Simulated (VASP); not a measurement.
# VMoS4 (P-3m1) in VASP: relaxation of cell and atoms with PBE

Aim: the relaxation of cell and atoms of VMoS4 with PBE.

All numbers are computed with VASP 6.6.1; they aren't measurements. Logs are shortened: lines on timing, memory, paths and dates and some standing lists are left out, and cuts for length are marked.

### Step 1. The cell of the first run

It takes space group P-3m1 (No. 164, trigonal). Conventional cell: a = 3.425 Å, b = 3.425 Å, c = 12.430 Å, α = 90.00°, β = 90.00°, γ = 120.00°. V (site symmetry -3m) has 6 S at 2.47 Å and 6 V at 3.43 Å within 3.5 Å. Mo (site symmetry -3m) has 6 S at 2.47 Å and 6 Mo at 3.43 Å within 3.5 Å. S (site symmetry 3m) has 3 V at 2.47 Å and 9 S at 3.43 to 3.57 Å within 3.6 Å. S (site symmetry 3m) has 3 Mo at 2.47 Å and 9 S at 3.43 to 3.57 Å within 3.6 Å.

### Step 2. Relaxation of cell and atoms, PBE, collinear spin, ferromagnetic start

INCAR

```
  PREC = Accurate
  ENCUT = 600
  EDIFF = 1E-6
  ISMEAR = 0
  SIGMA = 0.1
  LREAL = F
  LASPH = T
  NELM = 150
  ALGO = Normal
  ISIF = 3
  LWAVE = F
  LCHARG = F
  ISPIN = 2
  MAGMOM = 2 1 0 0 0 0
  LORBIT = 11
  LMAXMIX = 4
  GGA = PE
  IBRION = 2
  NSW = 90
  EDIFFG = -0.04
```

KPOINTS

```
Automatic mesh
0
Gamma
  6 6 2
```

POSCAR

```
VMoS4
1.0
    3.4251380300      0.0000000000      0.0000000000
   -1.7125690100      2.9662565400      0.0000000000
    0.0000000000      0.0000000000     12.4303792300
V Mo S
1 1 4
Direct
    0.0000000000      0.0000000000      0.5000000000
    0.0000000000      0.0000000000      0.0000000000
    0.6666666700      0.3333333300      0.3803116700
    0.6666666700      0.3333333300      0.8803116700
    0.3333333300      0.6666666700      0.1196883300
    0.3333333300      0.6666666700      0.6196883300
```

Potentials or basis: VASP PAW PBE potentials, release 64 (V_sv, Mo_sv, S).

The run is started by

```bash
$ cat potpaw_PBE.64/V_sv/POTCAR potpaw_PBE.64/Mo_sv/POTCAR potpaw_PBE.64/S/POTCAR > POTCAR
$ mpirun -np 1 vasp_std > vasp.out
```

OUTCAR:

```text
PREC = Accurate
   ENCUT = 600
   EDIFF = 1E-6
   ISMEAR = 0
   LREAL = F
   LASPH = T
   NELM = 150
   ISIF = 3
   ISPIN = 2
   LORBIT = 11
   GGA = PE
   IBRION = 2
   NSW = 90
   EDIFFG = -0.04

 ion  position               nearest neighbor table
   1  0.000  0.000  0.500-   3 2.47   6 2.47   6 2.47   3 2.47   3 2.47   6 2.47
   2  0.000  0.000  0.000-   4 2.47   5 2.47   5 2.47   4 2.47   4 2.47   5 2.47
   3  0.667  0.333  0.380-   1 2.47   1 2.47   1 2.47
   4  0.667  0.333  0.880-   2 2.47   2 2.47   2 2.47
   5  0.333  0.667  0.120-   2 2.47   2 2.47   2 2.47
   6  0.333  0.667  0.620-   1 2.47   1 2.47   1 2.47

  LATTYP: Found a hexagonal cell.
 ALAT       =     3.4251380300
 C/A-ratio  =     3.6291615465

  Lattice vectors:

 A1 = (   3.4251380300,   0.0000000000,   0.0000000000)
 A2 = (  -1.7125690100,   2.9662565400,   0.0000000000)
 A3 = (   0.0000000000,   0.0000000000,  12.4303792300)

Analysis of symmetry for initial positions (statically):
=====================================================================
 Subroutine PRICEL returns:
 Original cell was already a primitive cell.

 Routine SETGRP: Setting up the symmetry group for a
 hexagonal supercell.

 Subroutine GETGRP returns: Found 12 space group operations
 (whereof 12 operations were pure point group operations)
 out of a pool of 24 trial point group operations.

The static configuration has the point symmetry D_3d.

Analysis of symmetry for dynamics (positions and initial velocities):
=====================================================================
 Subroutine PRICEL returns:
 Original cell was already a primitive cell.

 Routine SETGRP: Setting up the symmetry group for a
 hexagonal supercell.

 Subroutine GETGRP returns: Found 12 space group operations
 (whereof 12 operations were pure point group operations)
 out of a pool of 24 trial point group operations.

The dynamic configuration has the point symmetry D_3d.

Analysis of structural, dynamic, and magnetic symmetry:
=====================================================================
 Subroutine PRICEL returns:
 Original cell was already a primitive cell.

 Routine SETGRP: Setting up the symmetry group for a
 hexagonal supercell.

 Subroutine GETGRP returns: Found 12 space group operations
 (whereof 12 operations were pure point group operations)
 out of a pool of 24 trial point group operations.

The overall configuration has the point symmetry D_3d.

 Subroutine INISYM returns: Found 12 space group operations
 (whereof 12 operations are pure point group operations),
 and found     1 'primitive' translations

----------------------------------------------------------------------------------------

                                     Primitive cell

  volume of cell :     126.2906

  direct lattice vectors                    reciprocal lattice vectors
     3.425138030  0.000000000  0.000000000     0.291959037  0.168562628  0.000000000
    -1.712569010  2.966256540  0.000000000     0.000000000  0.337125258  0.000000000
     0.000000000  0.000000000 12.430379230     0.000000000  0.000000000  0.080448069

  length of vectors
     3.425138030  3.425138023 12.430379230     0.337125257  0.337125258  0.080448069

  position of ions in fractional coordinates (direct lattice)
     0.000000000  0.000000000  0.500000000
     0.000000000  0.000000000  0.000000000
     0.666666670  0.333333330  0.380311670
     0.666666670  0.333333330  0.880311670
     0.333333330  0.666666670  0.119688330
     0.333333330  0.666666670  0.619688330

  ion indices of the primitive-cell ions
   primitive index   ion index
                 1           1
                 2           2
                 3           3
                 4           4
                 5           5
                 6           6

----------------------------------------------------------------------------------------

 KPOINTS: Automatic mesh

Automatic generation of k-mesh.
 Grid dimensions read from file:
 generate k-points for:    6    6    2

 Generating k-lattice:

  Cartesian coordinates                     Fractional coordinates (reciprocal lattice)
     0.048659839  0.028093771  0.000000000     0.166666667  0.000000000  0.000000000
     0.000000000  0.056187543  0.000000000     0.000000000  0.166666667  0.000000000
     0.000000000  0.000000000  0.040224034     0.000000000  0.000000000  0.500000000

  Length of vectors
     0.056187543  0.056187543  0.040224034

  Shift w.r.t. Gamma in fractional coordinates (k-lattice)
     0.000000000  0.000000000  0.000000000

 Subroutine IBZKPT returns following result:
 ===========================================

 Found     14 irreducible k-points:

 Following reciprocal coordinates:
            Coordinates               Weight
  0.000000  0.000000  0.000000      1.000000
  0.166667 -0.000000  0.000000      6.000000
  0.333333 -0.000000  0.000000      6.000000
  0.500000 -0.000000  0.000000      3.000000
  0.166667  0.166667  0.000000      6.000000
  0.333333  0.166667  0.000000     12.000000
  0.333333  0.333333  0.000000      2.000000
  0.000000  0.000000  0.500000      1.000000
  0.166667 -0.000000  0.500000      6.000000
  0.333333 -0.000000  0.500000      6.000000
  0.500000 -0.000000  0.500000      3.000000
  0.166667  0.166667  0.500000      6.000000
  0.333333  0.166667  0.500000     12.000000
  0.333333  0.333333  0.500000      2.000000
   k-points           NKPTS =     14   k-points in BZ     NKDIM =     14   number of bands    NBANDS=     32
   number of dos      NEDOS =    301   number of ions     NIONS =      6
   total plane-waves  NPLWV =  78400
   dimension x,y,z NGX =    28 NGY =   28 NGZ =  100
   dimension x,y,z NGXF=    56 NGYF=   56 NGZF=  200
   ions per type =               1   1   4
   NGX,Y,Z   is equivalent  to a cutoff of  13.59, 13.59, 13.37 a.u.
   NGXF,Y,Z  is equivalent  to a cutoff of  27.18, 27.18, 26.75 a.u.
 SYSTEM =  unknown system
   PREC   = accura    normal or accurate (medium, high low for compatibility)
   ISTART =      0    job   : 0-new  1-cont  2-samecut
   ICHARG =      2    charge: 1-file 2-atom 10-const
   ISPIN  =      2    spin polarized calculation?
   LNONCOLLINEAR =      F non collinear calculations
   LSORBIT =      F    spin-orbit coupling
   LASPH  =      T    aspherical Exc in radial PAW
   ENCUT  =  600.0 eV  44.10 Ry    6.64 a.u.   6.84  6.84 24.83*2*pi/ulx,y,z
   NELM   =    150;   NELMIN=  2; NELMDL= -5     # of ELM steps
   EDIFF  = 0.1E-05   stopping-criterion for ELM
   LREAL  =      F    real-space projection
   EDIFFG = -.4E-01   stopping-criterion for IOM
   NSW    =     90    number of steps for IOM
   IBRION =      2    ionic relax: 0-MD 1-quasi-New 2-CG
   NFREE  =      1    steps in history (QN), initial steepest desc. (CG)
   ISIF   =      3    stress and relaxation
   ISYM   =      2    0-nonsym 1-usesym 2-fastsym
   POTIM  = 0.5000    time-step for ionic-motion
   TEBEG  =    0.0;   TEEND  =   0.0 temperature during run
   PSTRESS=    0.0 pullay stress
   NELECT =      51.0000    total number of electrons
   NUPDOWN=      -1.0000    fix difference up-down
   EMIN   =  10.00;   EMAX   =-10.00  energy-range for DOS
   EFERMI =   0.00;   METHOD = LEGACY
   ISMEAR =     0;   SIGMA  =   0.10  broadening in eV -4-tet -1-fermi 0-gaus
   EFERMI_NEDOS =   21; number of points for ismear=-14 and -15
   IALGO  =     38    algorithm
   IMIX   =      4    mixing-type and parameters
     AMIX     =   0.40;   BMIX     =  1.00
     AMIX_MAG =   1.60;   BMIX_MAG =  1.00
  volume/ion in A,a.u.               =      21.05       142.04
  Fermi-wavevector in a.u.,A,eV,Ry     =   1.210063  2.286687 19.922351  1.464251
  Thomas-Fermi vector in A             =   2.345621
   LORBIT       =     11    0 simple, 1 ext, 2 COOP (PROOUT), +10 PAW based schemes
   GGA     = PE    functional components
   LHFCALC =     F    Hartree Fock is set to
   AEXX    =    0.0000 exact exchange contribution
   IVDW    =     0    specifies the selected vdW correction
   LEPSILON=     F    determine dielectric tensor
   LRPA    =     F    only Hartree local field effects (RPA)
 conjugate gradient relaxation of ions
 spin polarized calculation
 Gauss-broadening in eV      SIGMA  =   0.10
  energy-cutoff  :      600.00
  volume of cell :      126.29
 maximum number of plane-waves:      4238
 NGX is ok and might be reduce to    28

--------------------------------------- Ionic step        1  -------------------------------------------

 number of electron      50.9999998 magnetization       1.0349965

 Free energy of the ion-electron system (eV)
  ---------------------------------------------------
  ext. energy  EPLUGINS =         0.00000000
  ---------------------------------------------------
  free energy    TOTEN  =       -40.27787023 eV

  energy without entropy =      -40.27088045  energy(sigma->0) =      -40.27437534

 E-fermi :   4.9082     XC(G=0):  -9.7542

 val. band max:        4.8721262901   @ k =   0.0000   0.0000   0.0000
 cond. band min:       4.9155025902   @ k =   0.5000  -0.0000   0.5000
 fundamental gap:      0.0433763000
 Fermi energy:         4.9081964525

 spin component 1

 k-point     1 :       0.0000    0.0000    0.0000
  band No.  band energies     occupation
      1     -60.6422      1.00000
      2     -56.9463      1.00000
      3     -34.4434      1.00000
      4     -34.4434      1.00000
      5     -34.3833      1.00000
      6     -31.0037      1.00000
[... 1085 lines left out ...]
  FREE ENERGIE OF THE ION-ELECTRON SYSTEM (eV)
  ---------------------------------------------------
  free  energy   TOTEN  =       -40.6689881361 eV

  energy  without entropy=      -40.6521100897  energy(sigma->0) =      -40.66054911

[... ionic steps 4 to 10 ...]

--------------------------------------- Ionic step       11  -------------------------------------------

 number of electron      50.9999995 magnetization       0.0000862

------------------------ aborting loop because EDIFF is reached ----------------------------------------
[... 75 lines left out ...]
--------------------------------------- Ionic step       13  -------------------------------------------

 number of electron      51.0000003 magnetization       0.0000846

 Free energy of the ion-electron system (eV)
  ---------------------------------------------------
  ext. energy  EPLUGINS =         0.00000000
  ---------------------------------------------------
  free energy    TOTEN  =       -40.89011622 eV

  energy without entropy =      -40.87672848  energy(sigma->0) =      -40.88342235

 E-fermi :   6.1493     XC(G=0): -10.2139

 val. band max:        6.1060541438   @ k =   0.1667   0.1667   0.5000
 cond. band min:       6.1893534577   @ k =   0.1667   0.1667   0.0000
 fundamental gap:      0.0832993138
 Fermi energy:         6.1492734315

 spin component 1

 k-point     1 :       0.0000    0.0000    0.0000
  band No.  band energies     occupation
      1     -58.7258      1.00000
      2     -55.5330      1.00000
      3     -32.5576      1.00000
      4     -32.5576      1.00000
      5     -32.4749      1.00000
      6     -29.5702      1.00000
[... 1005 lines left out ...]
  FREE ENERGIE OF THE ION-ELECTRON SYSTEM (eV)
  ---------------------------------------------------
  free  energy   TOTEN  =       -40.8901162222 eV

  energy  without entropy=      -40.8767284811  energy(sigma->0) =      -40.88342235

 reached required accuracy - stopping structural energy minimisation

 total charge

# of ion       s       p       d       tot
------------------------------------------
    1        2.256   6.251   3.038  11.546
    2        2.289   6.212   3.882  12.383
    3        1.367   2.327   0.000   3.694
    4        1.367   2.319   0.000   3.686
    5        1.367   2.319   0.000   3.686
    6        1.367   2.327   0.000   3.694
--------------------------------------------------
tot         10.013  21.755   6.920  38.688

 magnetization (x)

# of ion       s       p       d       tot
------------------------------------------
    1        0.000   0.000   0.000   0.000
    2        0.000  -0.000   0.000   0.000
    3       -0.000  -0.000   0.000  -0.000
    4        0.000  -0.000   0.000  -0.000
    5        0.000  -0.000   0.000  -0.000
    6       -0.000  -0.000   0.000  -0.000
--------------------------------------------------
tot          0.000  -0.000   0.000   0.000
```

It took 54 min on 1 thread of Intel Xeon 8259CL, shared host; peak memory 0.41 GiB.

Results:

```yaml
Free_energy: -40.8901 eV
Relaxed_volume: 18.91 Å³/atom
Relaxed_cell: a = 3.188 Å, b = 3.188 Å, c = 12.891 Å, α = 90.00°, β = 90.00°, γ = 120.00°
Space_group_after_relaxing_to_0.1_Å: P-3m1 (No. 164)
Energy_gained_by_relaxing: 102.0 meV/atom
Ionic_steps: 13
Pressure_after_relaxing: 0.1 GPa
Largest_force_after_relaxing: 0.028 eV/Å
Net_moment: 0.00 μB per cell
Valence_electrons_inside_the_program's_atomic_spheres: V 11.55; Mo 12.38; S 3.69
```

Forces in eV/Å, atoms in the order of the input:
```
V    0.000  0.000  0.000
Mo   0.000  0.000  0.000
S    0.000  0.000  0.028
S    0.000  0.000  0.024
S    0.000  0.000 -0.024
S    0.000  0.000 -0.028
```

The path:
```csv
step,energy change (eV),largest force (eV/Å),pressure (GPa),volume (Å³)
1,0.0000,1.2679,-8.67,126.29
2,-0.1053,2.6501,11.46,106.57
3,-0.3911,1.1647,0.01,115.00
4,-0.3923,1.2306,0.43,114.56
5,-0.5779,0.4758,0.93,111.78
6,-0.6009,0.2115,1.32,110.41
7,-0.5945,0.3253,-1.91,112.94
8,-0.6063,0.0720,-0.04,111.42
9,-0.6070,0.0456,0.03,111.44
10,-0.6074,0.0691,0.09,111.46
11,-0.6080,0.0650,0.10,111.66
12,-0.6097,0.0542,0.08,112.27
13,-0.6122,0.0283,0.09,113.49
```

Final structure:
```
CELL_PARAMETERS angstrom
3.18831 0.00000 0.00000
-1.59416 2.76116 0.00000
0.00000 0.00000 12.89144
ATOMIC_POSITIONS crystal
V 0.00000 0.00000 0.50000
Mo 0.00000 0.00000 0.00000
S 0.66667 0.33333 0.38629
S 0.66667 0.33333 0.87726
S 0.33333 0.66667 0.12274
S 0.33333 0.66667 0.61371
```

Caveat: the moments typed at the start vanished in this run; this functional lacks dispersion, which binds layers or chains, so the pressure and a relaxed spacing across them are unreliable. With open d or f shells a metallic result of PBE can be an artefact of self-interaction; +U or a hybrid may open a gap.
